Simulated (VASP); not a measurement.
# Sn2C3 (R-3m) in VASP: further runs

Runs on Sn2C3. Level: PBE. Tasks: single point.

Program: VASP 6.6.1. These are calculated values, not measurements. Logs are shortened: lines on timing, memory, paths and dates and some standing lists are left out, and cuts for length are marked.

### 1 The cell of the first run

It takes space group R-3m (No. 166, trigonal). Conventional cell: a = 3.292 Å, b = 3.292 Å, c = 20.181 Å, α = 90.00°, β = 90.00°, γ = 120.00°. Sn (site symmetry 3m) has 9 C at 2.34 to 3.04 Å within 3.1 Å. Within 3.1 Å of C (site symmetry -3m) lie 6 Sn at 2.34 Å. Within 2.7 Å of C (site symmetry 3m) lie 3 C at 2.04 Å and 3 Sn at 2.50 Å.

The cell was generated, and may not be a known phase.

### 2 Single point, PBE

Contents of INCAR:

```
ALGO = Normal
EDIFF = 1E-6
ENCUT = 600
GGA = PE
GGA_COMPAT = False
ISIF = 2
ISMEAR = 0
LASPH = True
LCHARG = True
LELF = True
LREAL = False
LVHAR = True
LWAVE = False
NBANDS = 28
NELM = 120
PREC = Accurate
SIGMA = 0.2
```

Contents of KPOINTS:

```
k-points
0
Gamma
  5 5 5
```

Contents of POSCAR:

```
Sn2C3
1.0
    1.6459468275      0.9502878452      6.7270529724
   -1.6459468275      0.9502878452      6.7270529724
    0.0000000000     -1.9005756865      6.7270529730
Sn C
2 3
Direct
    0.4012519027      0.4012519027      0.4012519027
    0.5987480973      0.5987480973      0.5987480973
    0.0000000000      0.0000000000      0.0000000000
    0.1851828719      0.1851828719      0.1851828719
    0.8148171281      0.8148171281      0.8148171281
```

Potentials or basis: VASP PAW PBE potentials, release 64 (Sn_d, C).

On the command line:

```
> cat potpaw_PBE.64/Sn_d/POTCAR potpaw_PBE.64/C/POTCAR > POTCAR
> mpirun -np 1 vasp_std > vasp.out
```

OUTCAR:

```text
EDIFF = 1E-6
   ENCUT = 600
   GGA = PE
   ISIF = 2
   ISMEAR = 0
   LASPH = True
   LREAL = False
   NELM = 120
   PREC = Accurate

 ion  position               nearest neighbor table
   1  0.401  0.401  0.401-   3 2.34   3 2.34   3 2.34   5 2.50   5 2.50   5 2.50   2 3.34   2 3.34
                             2 3.34
   2  0.599  0.599  0.599-   3 2.34   3 2.34   3 2.34   4 2.50   4 2.50   4 2.50   1 3.34   1 3.34
                             1 3.34
   3  0.000  0.000  0.000-   2 2.34   1 2.34   2 2.34   2 2.34   1 2.34   1 2.34
   4  0.185  0.185  0.185-   5 2.04   5 2.04   5 2.04   2 2.50   2 2.50   2 2.50
   5  0.815  0.815  0.815-   4 2.04   4 2.04   4 2.04   1 2.50   1 2.50   1 2.50

  LATTYP: Found a trigonal (rhomboedric) cell.
 ALAT       =     6.9903812229
 COS(alpha) =     0.8891182998

  Lattice vectors:

 A1 = (   1.6459468275,   0.9502878452,   6.7270529724)
 A2 = (  -1.6459468275,   0.9502878452,   6.7270529724)
 A3 = (   0.0000000000,  -1.9005756865,   6.7270529730)

Analysis of symmetry for initial positions (statically):
=====================================================================
 Subroutine PRICEL returns:
 Original cell was already a primitive cell.

 Routine SETGRP: Setting up the symmetry group for a
 trigonal (rhombohedral) supercell.

 Subroutine GETGRP returns: Found 12 space group operations
 (whereof 12 operations were pure point group operations)
 out of a pool of 12 trial point group operations.

The static configuration has the point symmetry D_3d.

Analysis of symmetry for dynamics (positions and initial velocities):
=====================================================================
 Subroutine PRICEL returns:
 Original cell was already a primitive cell.

 Routine SETGRP: Setting up the symmetry group for a
 trigonal (rhombohedral) supercell.

 Subroutine GETGRP returns: Found 12 space group operations
 (whereof 12 operations were pure point group operations)
 out of a pool of 12 trial point group operations.

The dynamic configuration has the point symmetry D_3d.

 Subroutine INISYM returns: Found 12 space group operations
 (whereof 12 operations are pure point group operations),
 and found     1 'primitive' translations

----------------------------------------------------------------------------------------

                                     Primitive cell

  volume of cell :      63.1316

  direct lattice vectors                    reciprocal lattice vectors
     1.645946827  0.950287845  6.727052972     0.303776520  0.175385456  0.049551168
    -1.645946827  0.950287845  6.727052972    -0.303776520  0.175385456  0.049551168
     0.000000000 -1.900575687  6.727052973     0.000000000 -0.350770912  0.049551168

  length of vectors
     6.990381223  6.990381223  6.990381223     0.354253512  0.354253512  0.354253512

  position of ions in fractional coordinates (direct lattice)
     0.401251903  0.401251903  0.401251903
     0.598748097  0.598748097  0.598748097
     0.000000000  0.000000000  0.000000000
     0.185182872  0.185182872  0.185182872
     0.814817128  0.814817128  0.814817128

  ion indices of the primitive-cell ions
   primitive index   ion index
                 1           1
                 2           2
                 3           3
                 4           4
                 5           5

----------------------------------------------------------------------------------------

 KPOINTS: k-points

Automatic generation of k-mesh.
 Grid dimensions read from file:
 generate k-points for:    5    5    5

 Generating k-lattice:

  Cartesian coordinates                     Fractional coordinates (reciprocal lattice)
     0.060755304  0.035077091  0.009910234     0.200000000  0.000000000  0.000000000
    -0.060755304  0.035077091  0.009910234     0.000000000  0.200000000  0.000000000
     0.000000000 -0.070154182  0.009910234     0.000000000  0.000000000  0.200000000

  Length of vectors
     0.070850702  0.070850702  0.070850702

  Shift w.r.t. Gamma in fractional coordinates (k-lattice)
     0.000000000  0.000000000  0.000000000

 Subroutine IBZKPT returns following result:
 ===========================================

 Found     19 irreducible k-points:

 Following reciprocal coordinates:
            Coordinates               Weight
  0.000000  0.000000  0.000000      1.000000
  0.200000  0.000000 -0.000000      6.000000
  0.400000 -0.000000 -0.000000      6.000000
  0.200000  0.200000 -0.000000      6.000000
  0.400000  0.200000  0.000000     12.000000
 -0.400000  0.200000 -0.000000     12.000000
[... 11 lines left out ...]
  0.400000  0.400000  0.400000      2.000000
 -0.400000  0.400000  0.400000      6.000000
   k-points           NKPTS =     19   k-points in BZ     NKDIM =     19   number of bands    NBANDS=     28
   number of dos      NEDOS =    301   number of ions     NIONS =      5
   total plane-waves  NPLWV = 175616
   dimension x,y,z NGX =    56 NGY =   56 NGZ =   56
   dimension x,y,z NGXF=   112 NGYF=  112 NGZF=  112
   ions per type =               2   3
   NGX,Y,Z   is equivalent  to a cutoff of  13.32, 13.32, 13.32 a.u.
   NGXF,Y,Z  is equivalent  to a cutoff of  26.64, 26.64, 26.64 a.u.
 SYSTEM =  unknown system
   PREC   = accura    normal or accurate (medium, high low for compatibility)
   ISTART =      0    job   : 0-new  1-cont  2-samecut
   ICHARG =      2    charge: 1-file 2-atom 10-const
   ISPIN  =      1    spin polarized calculation?
   LNONCOLLINEAR =      F non collinear calculations
   LSORBIT =      F    spin-orbit coupling
   LASPH  =      T    aspherical Exc in radial PAW
   ENCUT  =  600.0 eV  44.10 Ry    6.64 a.u.  13.96 13.96 13.96*2*pi/ulx,y,z
   NELM   =    120;   NELMIN=  2; NELMDL= -5     # of ELM steps
   EDIFF  = 0.1E-05   stopping-criterion for ELM
   LREAL  =      F    real-space projection
[... 7 lines left out ...]
   TEBEG  =    0.0;   TEEND  =   0.0 temperature during run
   PSTRESS=    0.0 pullay stress
   NELECT =      40.0000    total number of electrons
   NUPDOWN=      -1.0000    fix difference up-down
   EMIN   =  10.00;   EMAX   =-10.00  energy-range for DOS
   EFERMI =   0.00;   METHOD = LEGACY
   ISMEAR =     0;   SIGMA  =   0.20  broadening in eV -4-tet -1-fermi 0-gaus
   EFERMI_NEDOS =   21; number of points for ismear=-14 and -15
   IALGO  =     38    algorithm
   IMIX   =      4    mixing-type and parameters
     AMIX     =   0.40;   BMIX     =  1.00
     AMIX_MAG =   1.60;   BMIX_MAG =  1.00
  volume/ion in A,a.u.               =      12.63        85.21
  Fermi-wavevector in a.u.,A,eV,Ry     =   1.406088  2.657121 26.899850  1.977083
  Thomas-Fermi vector in A             =   2.528484
   LORBIT       =      0    0 simple, 1 ext, 2 COOP (PROOUT), +10 PAW based schemes
   GGA     = PE    functional components
   LHFCALC =     F    Hartree Fock is set to
   AEXX    =    0.0000 exact exchange contribution
   IVDW    =     0    specifies the selected vdW correction
   LEPSILON=     F    determine dielectric tensor
   LRPA    =     F    only Hartree local field effects (RPA)
 non-spin polarized calculation
 Gauss-broadening in eV      SIGMA  =   0.20
  energy-cutoff  :      600.00
  volume of cell :       63.13
 maximum number of plane-waves:      2136
   NGX = 27   NGY = 27   NGZ = 27

 number of electron      40.0000003 magnetization

 Free energy of the ion-electron system (eV)
  ---------------------------------------------------
  ext. energy  EPLUGINS =         0.00000000
  ---------------------------------------------------
  free energy    TOTEN  =       -25.90788109 eV

  energy without entropy =      -25.85447033  energy(sigma->0) =      -25.88117571

 E-fermi :   9.8658     XC(G=0): -11.9338

 val. band max:        9.8467070009   @ k =  -0.2000   0.2000   0.0000
 cond. band min:       9.8667580474   @ k =   0.4000  -0.0000  -0.0000
 fundamental gap:      0.0200510465
 Fermi energy:         9.8658084272

 k-point     1 :       0.0000    0.0000    0.0000
  band No.  band energies     occupation
      1     -11.7260      2.00000
      2     -11.7260      2.00000
      3     -11.7029      2.00000
      4     -11.7003      2.00000
      5     -11.7003      2.00000
      6     -11.6902      2.00000
[... 20 lines left out ...]
     27      15.9239      0.00000
     28      18.6486      0.00000

 k-point     2 :       0.2000    0.0000   -0.0000
  band No.  band energies     occupation
      1     -11.7651      2.00000
      2     -11.7241      2.00000
      3     -11.6817      2.00000
      4     -11.6661      2.00000
      5     -11.6657      2.00000
      6     -11.6400      2.00000
[... 20 lines left out ...]
     27      16.7696      0.00000
     28      17.1886      0.00000

 k-point     3 :       0.4000   -0.0000   -0.0000
  band No.  band energies     occupation
      1     -11.8452      2.00000
      2     -11.7667      2.00000
      3     -11.7548      2.00000
      4     -11.6749      2.00000
      5     -11.6579      2.00000
      6     -11.5699      2.00000
[... 20 lines left out ...]
     27      16.2702      0.00000
     28      17.5914      0.00000

 k-point     4 :       0.2000    0.2000   -0.0000
  band No.  band energies     occupation
      1     -11.7659      2.00000
      2     -11.7239      2.00000
      3     -11.6799      2.00000
      4     -11.6661      2.00000
      5     -11.6620      2.00000
      6     -11.6397      2.00000
[... 423 lines left out ...]
     27      16.5479      0.00000
     28      17.0443      0.00000

 k-point    18 :       0.4000    0.4000    0.4000
  band No.  band energies     occupation
      1     -11.7270      2.00000
      2     -11.7270      2.00000
      3     -11.7062      2.00000
      4     -11.6990      2.00000
      5     -11.6990      2.00000
      6     -11.6856      2.00000
[... 20 lines left out ...]
     27      16.7222      0.00000
     28      18.0530      0.00000

 k-point    19 :      -0.4000    0.4000    0.4000
  band No.  band energies     occupation
      1     -11.7649      2.00000
      2     -11.7223      2.00000
      3     -11.6947      2.00000
      4     -11.6657      2.00000
      5     -11.6540      2.00000
      6     -11.6401      2.00000
[... 20 lines left out ...]
     27      16.3267      0.00000
     28      16.9798      0.00000

------------------------ aborting loop because EDIFF is reached ----------------------------------------

  FORCE on cell =-STRESS in cart. coord.  units (eV):
  Direction    XX          YY          ZZ          XY          YZ          ZX
  --------------------------------------------------------------------------------------
  -------------------------------------------------------------------------------------
  Total       -0.1003154     -0.1003154     -0.0035844      0.0000000      0.0000000      0.0000000
  in kB       -2.5458408     -2.5458408     -0.0909650      0.0000000      0.0000000      0.0000000
  external PRESSURE =      -1.7275489 kB  Pullay stress =       0.0000000 kB

 VOLUME and BASIS-vectors are now :
 -----------------------------------------------------------------------------
  energy-cutoff  :      600.00
  volume of cell :       63.13
      direct lattice vectors                 reciprocal lattice vectors
     1.645946827  0.950287845  6.727052972     0.303776520  0.175385456  0.049551168
    -1.645946827  0.950287845  6.727052972    -0.303776520  0.175385456  0.049551168
     0.000000000 -1.900575687  6.727052973     0.000000000 -0.350770912  0.049551168

 POSITION                                       TOTAL-FORCE (eV/Angst)
 -----------------------------------------------------------------------------------
      0.00000      0.00000      8.09773         0.000000      0.000000      0.028544
      0.00000      0.00000     12.08343         0.000000     -0.000000     -0.028544
      0.00000      0.00000      0.00000         0.000000      0.000000      0.000000
      0.00000      0.00000      3.73720         0.000000     -0.000000     -0.013294
      0.00000      0.00000     16.44395         0.000000      0.000000      0.013294
 -----------------------------------------------------------------------------------
    total drift:                               -0.000000     -0.000000      0.000000

  FREE ENERGIE OF THE ION-ELECTRON SYSTEM (eV)
  ---------------------------------------------------
  free  energy   TOTEN  =       -25.9078810942 eV

  energy  without entropy=      -25.8544703346  energy(sigma->0) =      -25.88117571
```

Run time: 4.8 min. Hardware: 1 thread of Intel Xeon 8481C, shared host; peak memory 0.41 GiB.

What came out:

```
Free energy            : -25.9079 eV
Pressure               : -0.2 GPa
Largest force          : 0.029 eV/Å
Band gap on the k mesh : zero (bands 20 and 21 overlap by 1.07 eV)
```

Forces in eV/Å, atoms in the order of the input:
```
Sn   0.000  0.000  0.029
Sn   0.000  0.000 -0.029
C    0.000  0.000  0.000
C    0.000  0.000 -0.013
C    0.000  0.000  0.013
```

Caveat: the k points lie up to 0.45 Å⁻¹ apart, too coarse for converged energies and pressures of a metal; spin-orbit coupling is left out, which moves the levels of the heavy elements.

### 3 Single point, PBE

This run uses another cell than the first one, of 16.90 Å³/atom.

Contents of INCAR:

```
SYSTEM = Sn2C3
PREC = Accurate
ENCUT = 600
EDIFF = 1E-6
ISMEAR = 0
SIGMA = 0.2
LREAL = .False.
LASPH = .True.
NELM = 120
ALGO = Normal
ISIF = 2
LWAVE = .False.
LCHARG = .False.
GGA = PE
NBANDS = 28
GGA_COMPAT = .False.
```

Contents of KPOINTS:

```
Automatic mesh
0
Gamma
  4 4 4
  0 0 0
```

Contents of POSCAR:

```
Sn2C3
1.0
    3.4734122706      2.0053755081      2.0215662223
   -3.4734122706      2.0053755081      2.0215662223
    0.0000000000     -4.0107510202      2.0215662183
Sn C
2 3
Direct
    0.2258082826      0.2258082826      0.2258082826
    0.7741917174      0.7741917174      0.7741917174
    0.5000000000      0.0000000000      0.5000000000
    0.5000000000      0.5000000000      0.0000000000
    0.0000000000      0.5000000000      0.5000000000
```

Potentials or basis: VASP PAW PBE potentials, release 64 (Sn_d, C).

On the command line:

```
> cat potpaw_PBE.64/Sn_d/POTCAR potpaw_PBE.64/C/POTCAR > POTCAR
> mpirun -np 1 vasp_std > vasp.out
```

Run time: 21 s. Hardware: 1 thread of Intel Xeon 8481C, shared host; peak memory 0.21 GiB.

It converged, with:

* Free energy: -23.0065 eV
* Pressure: -0.4 GPa
* Band gap on the k mesh: zero (bands 20 and 21 overlap by 0.10 eV)

Forces on the atoms (eV/Å):
```
Sn   0.000  0.000 -0.002
Sn   0.000  0.000  0.002
C    0.000  0.000  0.000
C    0.000  0.000  0.000
C    0.000  0.000  0.000
```

Stress tensor (GPa, compression positive):
```
-0.48  0.00  0.00
 0.00 -0.48  0.00
 0.00  0.00 -0.15
```

Levels at points of the mesh, in eV from the Fermi level:
| k point | band 18 | band 19 | band 20 | band 21 | band 22 | band 23 |
| --- | --- | --- | --- | --- | --- | --- |
| (0.00, 0.00, 0.00) | -2.32 | -2.32 | -0.94 | 1.21 | 1.90 | 1.90 |
| (0.50, 0.00, 0.00) | -1.74 | -0.65 | -0.36 | 0.05 | 0.66 | 1.84 |
| (0.50, 0.50, 0.00) | -1.58 | -0.84 | -0.50 | 0.24 | 1.01 | 2.33 |
| (0.50, 0.50, 0.50) | -2.96 | -0.60 | -0.60 | 2.01 | 2.43 | 2.43 |

Caveat: the k points lie up to 0.37 Å⁻¹ apart; semilocal functionals underestimate gaps, and a narrow one can read as zero; spin-orbit coupling is left out, which moves the levels of the heavy elements.

The gap in the log of VASP goes by the Fermi energy; the results here count the filled bands.